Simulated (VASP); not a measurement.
# K (P6_3/mmc) in VASP: notebook

Runs on K. Level: PBEsol. Tasks: single point.

All numbers are computed with VASP 6.6.1; they aren't measurements. Logs are shortened: lines on timing, memory, paths and dates and some standing lists are left out, and cuts for length are marked.

## Step 1: The cell of the first run

The structure is hexagonal, space group P6_3/mmc (No. 194). Conventional cell: a = 4.776 Å, b = 4.776 Å, c = 7.799 Å, α = 90.00°, β = 90.00°, γ = 120.00°.

This isn't the form of K at room conditions, which is bcc.

## Step 2: Single point, PBEsol (77.03 Å³/atom)

INCAR reads:

```
SYSTEM = K
PREC = Accurate
ENCUT = 520
EDIFF = 1E-6
ISMEAR = -1
SIGMA = 0.1
LREAL = .False.
LASPH = .True.
NELM = 100
ALGO = Normal
ISIF = 2
LWAVE = .False.
LCHARG = .False.
GGA = PS
NBANDS = 16
```

KPOINTS reads:

```
Automatic mesh
0
Gamma
  9 9 5
  0 0 0
```

POSCAR reads:

```
K
1.0
    4.7759005467      0.0000000000      0.0000000000
   -2.3879502733      4.1360511993      0.0000000000
    0.0000000000      0.0000000000      7.7990455927
K
2
Direct
    0.3333333333      0.6666666667      0.2500000000
    0.6666666667      0.3333333333      0.7500000000
```

Potentials or basis: VASP PAW PBE potentials, release 64 (K_sv).

Run with:

```console
$ cat potpaw_PBE.64/K_sv/POTCAR > POTCAR
$ mpirun -np 1 vasp_std > vasp.out
```

OUTCAR:

```text
SYSTEM = K
   PREC = Accurate
   ENCUT = 520
   EDIFF = 1E-6
   ISMEAR = -1
   LREAL = .False.
   LASPH = .True.
   NELM = 100
   ISIF = 2
   GGA = PS

 ion  position               nearest neighbor table
   1  0.333  0.667  0.250-
   2  0.667  0.333  0.750-

  LATTYP: Found a hexagonal cell.
 ALAT       =     4.7759005467
 C/A-ratio  =     1.6330000000

  Lattice vectors:

 A1 = (   4.7759005467,   0.0000000000,   0.0000000000)
 A2 = (  -2.3879502733,   4.1360511993,   0.0000000000)
 A3 = (   0.0000000000,   0.0000000000,   7.7990455927)

Analysis of symmetry for initial positions (statically):
=====================================================================
 Subroutine PRICEL returns:
 Original cell was already a primitive cell.

 Routine SETGRP: Setting up the symmetry group for a
 hexagonal supercell.

 Subroutine GETGRP returns: Found 24 space group operations
 (whereof 12 operations were pure point group operations)
 out of a pool of 24 trial point group operations.

The static configuration has the point symmetry D_3d.
 The point group associated with its full space group is D_6h.

Analysis of symmetry for dynamics (positions and initial velocities):
=====================================================================
 Subroutine PRICEL returns:
 Original cell was already a primitive cell.

 Routine SETGRP: Setting up the symmetry group for a
 hexagonal supercell.

 Subroutine GETGRP returns: Found 24 space group operations
 (whereof 12 operations were pure point group operations)
 out of a pool of 24 trial point group operations.

The dynamic configuration has the point symmetry D_3d.
 The point group associated with its full space group is D_6h.

 Subroutine INISYM returns: Found 24 space group operations
 (whereof 12 operations are pure point group operations),
 and found     1 'primitive' translations

----------------------------------------------------------------------------------------

                                     Primitive cell

  volume of cell :     154.0574

  direct lattice vectors                    reciprocal lattice vectors
     4.775900547  0.000000000  0.000000000     0.209384595  0.120888252  0.000000000
    -2.387950273  4.136051199  0.000000000     0.000000000  0.241776504  0.000000000
     0.000000000  0.000000000  7.799045593     0.000000000  0.000000000  0.128220817

  length of vectors
     4.775900547  4.775900547  7.799045593     0.241776504  0.241776504  0.128220817

  position of ions in fractional coordinates (direct lattice)
     0.333333333  0.666666667  0.250000000
     0.666666667  0.333333333  0.750000000

  ion indices of the primitive-cell ions
   primitive index   ion index
                 1           1
                 2           2

----------------------------------------------------------------------------------------

 KPOINTS: Automatic mesh

Automatic generation of k-mesh.
 Grid dimensions read from file:
 generate k-points for:    9    9    5

 Generating k-lattice:

  Cartesian coordinates                     Fractional coordinates (reciprocal lattice)
     0.023264955  0.013432028  0.000000000     0.111111111  0.000000000  0.000000000
     0.000000000  0.026864056  0.000000000     0.000000000  0.111111111  0.000000000
     0.000000000  0.000000000  0.025644163     0.000000000  0.000000000  0.200000000

  Length of vectors
     0.026864056  0.026864056  0.025644163

  Shift w.r.t. Gamma in fractional coordinates (k-lattice)
     0.000000000  0.000000000  0.000000000

 Subroutine IBZKPT returns following result:
 ===========================================

 Found     36 irreducible k-points:

 Following reciprocal coordinates:
            Coordinates               Weight
  0.000000  0.000000  0.000000      1.000000
  0.111111 -0.000000  0.000000      6.000000
  0.222222 -0.000000  0.000000      6.000000
  0.333333  0.000000  0.000000      6.000000
  0.444444 -0.000000  0.000000      6.000000
  0.111111  0.111111  0.000000      6.000000
[... 16 lines left out ...]
  0.333333  0.222222  0.200000     24.000000
  0.333333  0.333333  0.200000      4.000000
 [... further k-points ...]
   k-points           NKPTS =     36   k-points in BZ     NKDIM =     36   number of bands    NBANDS=     16
   number of dos      NEDOS =    301   number of ions     NIONS =      2
   total plane-waves  NPLWV =  77760
   dimension x,y,z NGX =    36 NGY =   36 NGZ =   60
   dimension x,y,z NGXF=    72 NGYF=   72 NGZF=  120
   ions per type =               2
   NGX,Y,Z   is equivalent  to a cutoff of  12.53, 12.53, 12.79 a.u.
   NGXF,Y,Z  is equivalent  to a cutoff of  25.06, 25.06, 25.58 a.u.
 SYSTEM =  K
   PREC   = accura    normal or accurate (medium, high low for compatibility)
   ISTART =      0    job   : 0-new  1-cont  2-samecut
   ICHARG =      2    charge: 1-file 2-atom 10-const
   ISPIN  =      1    spin polarized calculation?
   LNONCOLLINEAR =      F non collinear calculations
   LSORBIT =      F    spin-orbit coupling
   LASPH  =      T    aspherical Exc in radial PAW
   ENCUT  =  520.0 eV  38.22 Ry    6.18 a.u.   8.88  8.88 14.50*2*pi/ulx,y,z
   NELM   =    100;   NELMIN=  2; NELMDL= -5     # of ELM steps
   EDIFF  = 0.1E-05   stopping-criterion for ELM
   LREAL  =      F    real-space projection
   EDIFFG = 0.1E-04   stopping-criterion for IOM
   NSW    =      0    number of steps for IOM
   IBRION =     -1    ionic relax: 0-MD 1-quasi-New 2-CG
   NFREE  =      0    steps in history (QN), initial steepest desc. (CG)
   ISIF   =      2    stress and relaxation
   ISYM   =      2    0-nonsym 1-usesym 2-fastsym
   POTIM  = 0.5000    time-step for ionic-motion
   TEBEG  =    0.0;   TEEND  =   0.0 temperature during run
   PSTRESS=    0.0 pullay stress
   NELECT =      18.0000    total number of electrons
   NUPDOWN=      -1.0000    fix difference up-down
   EMIN   =  10.00;   EMAX   =-10.00  energy-range for DOS
   EFERMI =   0.00;   METHOD = LEGACY
   ISMEAR =    -1;   SIGMA  =   0.10  broadening in eV -4-tet -1-fermi 0-gaus
   EFERMI_NEDOS =   21; number of points for ismear=-14 and -15
   IALGO  =     38    algorithm
   IMIX   =      4    mixing-type and parameters
     AMIX     =   0.40;   BMIX     =  1.00
     AMIX_MAG =   1.60;   BMIX_MAG =  1.00
  volume/ion in A,a.u.               =      77.03       519.82
  Fermi-wavevector in a.u.,A,eV,Ry     =   0.800334  1.512413  8.715009  0.640535
  Thomas-Fermi vector in A             =   1.907610
   LORBIT       =      0    0 simple, 1 ext, 2 COOP (PROOUT), +10 PAW based schemes
   GGA     = PS    functional components
   LHFCALC =     F    Hartree Fock is set to
   AEXX    =    0.0000 exact exchange contribution
   IVDW    =     0    specifies the selected vdW correction
   LEPSILON=     F    determine dielectric tensor
   LRPA    =     F    only Hartree local field effects (RPA)
 non-spin polarized calculation
  energy-cutoff  :      520.00
  volume of cell :      154.06
 maximum number of plane-waves:      4171
 NGX is ok and might be reduce to    36

 number of electron      18.0000002 magnetization

 Free energy of the ion-electron system (eV)
  ---------------------------------------------------
  ext. energy  EPLUGINS =         0.00000000
  ---------------------------------------------------
  free energy    TOTEN  =        -2.28510883 eV

  energy without entropy =       -2.23558097  energy(sigma->0) =       -2.26034490

 E-fermi :  -0.2557     XC(G=0):  -5.5820

 val. band max:       -0.3514548479   @ k =   0.1111   0.1111   0.2000
 cond. band min:      -0.2478320745   @ k =   0.2222  -0.0000   0.2000
 fundamental gap:      0.1036227734
 Fermi energy:        -0.2557416844

 k-point     1 :       0.0000    0.0000    0.0000
  band No.  band energies     occupation
      1     -32.2805      2.00000
      2     -32.2775      2.00000
      3     -15.8508      2.00000
      4     -15.8023      2.00000
      5     -15.8023      2.00000
      6     -15.7943      2.00000
[... 8 lines left out ...]
     15       4.1648      0.00000
     16       4.1648      0.00000

 k-point     2 :       0.1111   -0.0000    0.0000
  band No.  band energies     occupation
      1     -32.2802      2.00000
      2     -32.2774      2.00000
      3     -15.8485      2.00000
      4     -15.8073      2.00000
      5     -15.8039      2.00000
      6     -15.7995      2.00000
[... 8 lines left out ...]
     15       4.1028      0.00000
     16       4.2866      0.00000

 k-point     3 :       0.2222   -0.0000    0.0000
  band No.  band energies     occupation
      1     -32.2794      2.00000
      2     -32.2770      2.00000
      3     -15.8424      2.00000
      4     -15.8201      2.00000
      5     -15.8124      2.00000
      6     -15.8079      2.00000
[... 8 lines left out ...]
     15       3.9978      0.00000
     16       4.1269      0.00000

 k-point     4 :       0.3333    0.0000    0.0000
  band No.  band energies     occupation
      1     -32.2784      2.00000
      2     -32.2766      2.00000
      3     -15.8349      2.00000
      4     -15.8342      2.00000
      5     -15.8268      2.00000
      6     -15.8122      2.00000
[... 8 lines left out ...]
     15       3.8610      0.00000
     16       4.2423      0.00000
[... 324 lines left out ...]
 k-point    22 :       0.2222    0.2222    0.2000
  band No.  band energies     occupation
      1     -32.2778      2.00000
      2     -32.2767      2.00000
      3     -15.8381      2.00000
      4     -15.8348      2.00000
      5     -15.8212      2.00000
      6     -15.8178      2.00000
[... 8 lines left out ...]
     15       2.8137      0.00000
     16       4.2500      0.00000

 k-point    23 :       0.3333    0.2222    0.2000
  band No.  band energies     occupation
      1     -32.2772      2.00000
      2     -32.2766      2.00000
      3     -15.8410      2.00000
      4     -15.8361      2.00000
      5     -15.8257      2.00000
      6     -15.8173      2.00000
[... 8 lines left out ...]
     15       2.9010      0.00000
     16       3.9114      0.00000

 k-point    24 :       0.3333    0.3333    0.2000
  band No.  band energies     occupation
      1     -32.2768      2.00000
      2     -32.2768      2.00000
      3     -15.8352      2.00000
      4     -15.8337      2.00000
      5     -15.8337      2.00000
      6     -15.8217      2.00000
[... 8 lines left out ...]
     15       3.0762      0.00000
     16       4.0791      0.00000

 [... further k-points ...]

------------------------ aborting loop because EDIFF is reached ----------------------------------------

  FORCE on cell =-STRESS in cart. coord.  units (eV):
  Direction    XX          YY          ZZ          XY          YZ          ZX
  --------------------------------------------------------------------------------------
  -------------------------------------------------------------------------------------
  Total       -0.2630939     -0.2630939     -0.2182321     -0.0000000      0.0000000      0.0000000
  in kB       -2.7361425     -2.7361425     -2.2695852     -0.0000000      0.0000000      0.0000000
  external PRESSURE =      -2.5806234 kB  Pullay stress =       0.0000000 kB

 VOLUME and BASIS-vectors are now :
 -----------------------------------------------------------------------------
  energy-cutoff  :      520.00
  volume of cell :      154.06
      direct lattice vectors                 reciprocal lattice vectors
     4.775900547  0.000000000  0.000000000     0.209384595  0.120888252  0.000000000
    -2.387950273  4.136051199  0.000000000     0.000000000  0.241776504  0.000000000
     0.000000000  0.000000000  7.799045593     0.000000000  0.000000000  0.128220817

 POSITION                                       TOTAL-FORCE (eV/Angst)
 -----------------------------------------------------------------------------------
     -0.00000      2.75737      1.94976        -0.000000      0.000000      0.000000
      2.38795      1.37868      5.84928         0.000000     -0.000000     -0.000000
 -----------------------------------------------------------------------------------
    total drift:                               -0.000000      0.000000     -0.000000

  FREE ENERGIE OF THE ION-ELECTRON SYSTEM (eV)
  ---------------------------------------------------
  free  energy   TOTEN  =        -2.2851088342 eV

  energy  without entropy=       -2.2355809734  energy(sigma->0) =       -2.26034490
```

Run time: 47 s. Hardware: 1 thread of Intel Xeon Platinum 8488C (Sapphire Rapids), shared host; peak memory 0.28 GiB.

What came out:

| Item | Value |
| --- | --- |
| Free energy | -2.2851 eV |
| Pressure | -0.3 GPa |
| Band gap on the k mesh | zero (bands 9 and 10 overlap by 2.16 eV) |

Caveat: the PAW data sets were made with another functional, which shifts forces and pressure a little.

## Step 3: Single point, PBEsol (79.88 Å³/atom)

This run uses another cell than the first one, of 79.88 Å³/atom.

INCAR reads:

```
SYSTEM = K
PREC = Accurate ; ENCUT = 520
EDIFF = 1E-7 ; ISMEAR = -1
SIGMA = 0.1 ; LREAL = .FALSE.
LASPH = .TRUE. ; NELM = 60
ALGO = Normal ; ISIF = 2
LWAVE = .FALSE. ; LCHARG = .FALSE.
GGA = PS ; NBANDS = 16
```

KPOINTS reads:

```
Automatic mesh
0
G
  9 9 5
  0 0 0
```

POSCAR reads:

```
K
1.0
    4.8341489769      0.0000000000      0.0000000000
   -2.4170744885      4.1864958197      0.0000000000
    0.0000000000      0.0000000000      7.8941652793
K
2
Direct
    0.3333333333      0.6666666667      0.2500000000
    0.6666666667      0.3333333333      0.7500000000
```

Potentials or basis: VASP PAW PBE potentials, release 64 (K_sv).

Run with:

```console
$ cat potpaw_PBE.64/K_sv/POTCAR > POTCAR
$ mpirun -np 1 vasp_std > vasp.out
```

Wall time 50 s (1 thread of Intel Xeon Platinum 8488C (Sapphire Rapids), shared host); peak memory 0.27 GiB.

The run converged. Its results:

| Quantity | Value |
| --- | --- |
| Free energy | -2.2748 eV |
| Pressure | -0.3 GPa |
| Band gap on the k mesh | zero (bands 9 and 10 overlap by 2.14 eV) |

Levels at points of the mesh, in eV from the Fermi level:
| k point | band 7 | band 8 | band 9 | band 10 | band 11 | band 12 |
| --- | --- | --- | --- | --- | --- | --- |
| (0.00, 0.00, 0.00) | -15.57 | -15.57 | -2.05 | 0.31 | 0.51 | 4.00 |

Caveat: the PAW data sets were made with another functional, which shifts forces and pressure a little.

## Step 4: Single point, PBEsol

This run uses another cell than the first one, of 71.32 Å³/atom.

INCAR reads:

```
  PREC = Accurate
  ENCUT = 520
  EDIFF = 1E-6
  ISMEAR = -1
  SIGMA = 0.1
  LREAL = False
  LASPH = True
  NELM = 60
  ALGO = Normal
  ISIF = 2
  LWAVE = False
  LCHARG = False
  GGA = PS
  NBANDS = 16
```

KPOINTS reads:

```
Automatic mesh
0
Gamma
  13 13 7
```

POSCAR reads:

```
K
1.0
    4.6549393048      0.0000000000      0.0000000000
   -2.3274696524      4.0312956910      0.0000000000
    0.0000000000      0.0000000000      7.6015158847
K
2
Direct
    0.3333333333      0.6666666667      0.2500000000
    0.6666666667      0.3333333333      0.7500000000
```

Run with:

```console
$ cat potpaw_PBE.64/K_sv/POTCAR > POTCAR
$ mpirun -np 1 vasp_std > vasp.out
```

Wall time 98 s (1 thread of Intel Xeon Platinum 8488C (Sapphire Rapids), shared host); peak memory 0.34 GiB.

The run converged. Its results:

```yaml
Free_energy: -2.2924 eV
Pressure: 0.0 GPa
Band_gap_on_the_k_mesh: zero (bands 9 and 10 overlap by 2.13 eV)
```

Levels at points of the mesh, in eV from the Fermi level:
```
           k point  band 7  band 8  band 9  band 10  band 11  band 12
(0.00, 0.00, 0.00)  -15.48  -15.48   -2.21     0.32     0.56     4.11
```

Caveat: the PAW data sets were made with another functional, which shifts forces and pressure a little.

## Step 5: The runs side by side

| cell | k mesh | gap on the mesh (eV) | pressure (GPa) |
| --- | --- | --- | --- |
| a = 4.776, b = 4.776, c = 7.799 Å, angles 90.0, 90.0, 120.0°, 2 atoms | 9 × 9 × 5 | none | -0.3 |
| a = 4.834, b = 4.834, c = 7.894 Å, angles 90.0, 90.0, 120.0°, 2 atoms | 9 × 9 × 5 | none | -0.3 |
| a = 4.655, b = 4.655, c = 7.602 Å, angles 90.0, 90.0, 120.0°, 2 atoms | 13 × 13 × 7 | none | 0.0 |

Alike in all rows: task single point; level PBEsol; potentials or basis VASP PAW PBE potentials, release 64 (K_sv); no spin polarisation; cutoff (eV) 520; smearing fermi-dirac 0.1 eV.

Caveats: the PAW data sets were made with another functional, which shifts forces and pressure a little.

Absolute energies hang on the potentials; compare differences alone.

The gap in the log of VASP goes by the Fermi energy; the results here count the filled bands.